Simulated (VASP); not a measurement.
A run of VASP 6.6.1 is set up as follows.

The input INCAR:

```
PREC = Accurate ; ENCUT = 520
EDIFF = 1E-7 ; ISMEAR = -1
SIGMA = 0.05 ; LREAL = Auto
LASPH = True ; NELM = 150
ALGO = Normal ; ISIF = 2
LWAVE = False ; LCHARG = False
ISPIN = 2 ; MAGMOM = 0 0 0 0 0 0 0 0 0 0 0 0 0 0 0 0 1
LORBIT = 11 ; GGA = CA
NBANDS = 53
```

The input KPOINTS:

```
regular mesh
0
Gamma
  2 2 2
```

The input POSCAR:

```
Si16O
1.0
    0.0000000000      5.4300000000      5.4300000000
    5.4300000000      0.0000000000      5.4300000000
    5.4300000000      5.4300000000      0.0000000000
Si O
16 1
Direct
   -0.0406077348      0.0439226519     -0.0506261510
    0.1058195212      0.0716022099      0.1419889503
   -0.0100184162      0.0306077348      0.4896132597
    0.1527071823      0.1555985267      0.5710128913
   -0.0570073665      0.5587384899      0.0701197053
    0.1077808471      0.7080386740      0.0884990792
   -0.0237753223      0.5444935543      0.4540883978
    0.0255616943      0.6504604052      0.6781767956
    0.4960681400     -0.0206353591     -0.0180018416
    0.5920534070      0.1440239411      0.0969521179
    0.5385543278     -0.0052946593      0.4609300184
    0.6385082873      0.1540699816      0.5958931860
    0.5044751381      0.5290423573      0.0025230203
    0.5721546961      0.6534438306      0.1993370166
    0.4022375691      0.5369889503      0.5651657459
    0.6399079190      0.6041252302      0.6202946593
    1.1087753223      0.3077624309      0.1008011050
```

Potentials or basis: VASP PAW LDA potentials, release 64 (Si, O).

Command:

```sh
$ cat potpaw_LDA.64/Si/POTCAR potpaw_LDA.64/O/POTCAR > POTCAR
$ mpirun -np 1 vasp_std > vasp.out
```

(1) Estimate the band gap on the k mesh.

(2) Predict the net moment.

(3) Predict the largest force.

Answers

(1) 0.27 eV.

(2) 0.00 μB per cell.

(3) 3.473 eV/Å.

Caveat: the k points lie up to 0.50 Å⁻¹ apart; the atoms stand as in a frame of molecular dynamics.

Timing: the LDA single point behind this (17 atoms in its input) took 12 min (wall time) on one MPI rank of Intel Xeon Platinum 8488C (Sapphire Rapids). The host was shared with other jobs.
